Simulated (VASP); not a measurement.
Input of a VASP 6.6.1 run:

Contents of INCAR:

```
SYSTEM = Co13Si7
PREC = Accurate
ENCUT = 400
EDIFF = 1E-6
ISMEAR = -1
SIGMA = 0.1568
LREAL = Auto
LASPH = .TRUE.
NELM = 120
ALGO = Normal
ISIF = 2
LWAVE = .FALSE.
LCHARG = .TRUE.
GGA = PE
LELF = .TRUE.
LVHAR = .TRUE.
ISYM = -1
NBANDS = 88
GGA_COMPAT = .FALSE.
```

KPOINTS

```
explicit points
1
Reciprocal
  0.25000000   0.25000000   0.25000000 1
```

The input POSCAR:

```
Co13Si7
1.0
    6.4939510000      0.0105820000      0.2710780000
    0.0105820000      6.2018580000     -0.1606020000
    0.2710780000     -0.1606020000      6.3520220000
Co Si
13 7
Direct
    0.6919673693      0.9184303715      0.0973409135
    0.4216563426      0.1163574814      0.9401909323
    0.5690695331      0.6892060381      0.4013204988
    0.5198159877      0.6564878212      0.8254874714
    0.7533953685      0.1150514680      0.7763371390
    0.1803142541      0.5175420146      0.0517874553
   -0.0910247496      0.2254735660      0.1356447306
    0.7994301715      0.5832973561      0.1554024514
    0.0943297683      0.0300561135      0.7437824282
    0.7261764450      0.3129581774      0.4415298390
    0.1532087590      0.3252003626      0.3906534493
    0.8508658469      0.7131629498      0.7248179216
    0.2476037081      0.8926578695      0.2972596318
    0.0909257298      0.8388219436      1.0263368919
    0.8406852885      0.9763887662      0.4587527723
    0.0495057157      0.6624926058      0.4111650947
    0.9660382768      0.3843665482      0.7469045782
    0.3124130658      0.3593446985      0.6983645787
    0.4076278863      0.9273827813      0.6186961533
    0.4964148106      0.3295736467      0.1784910463
```

Potentials or basis: VASP PAW PBE potentials, release 64 (Co, Si).

Command:

```sh
$ cat potpaw_PBE.64/Co/POTCAR potpaw_PBE.64/Si/POTCAR > POTCAR
$ mpirun -np 1 vasp_std > vasp.out
```

Task: What does it give for the largest force?

Result: 3.422 eV/Å.

Task: Predict the pressure.

Result: -3.5 GPa.

Stress tensor (GPa, compression positive):
```
-1.99 -3.64 -1.71
-3.64 -0.72  1.20
-1.71  1.20 -7.76
```

Caveat: the atoms stand as in a frame of molecular dynamics; the run has no spin polarisation. Spin polarisation is off, so any magnetic state and its effect on volume and gap are missing.

The PBE single point behind this (20 atoms in its input) took 2.7 min of wall time on one MPI rank of AMD EPYC 7R43 (Zen 3). The host was shared, so the time is rough.
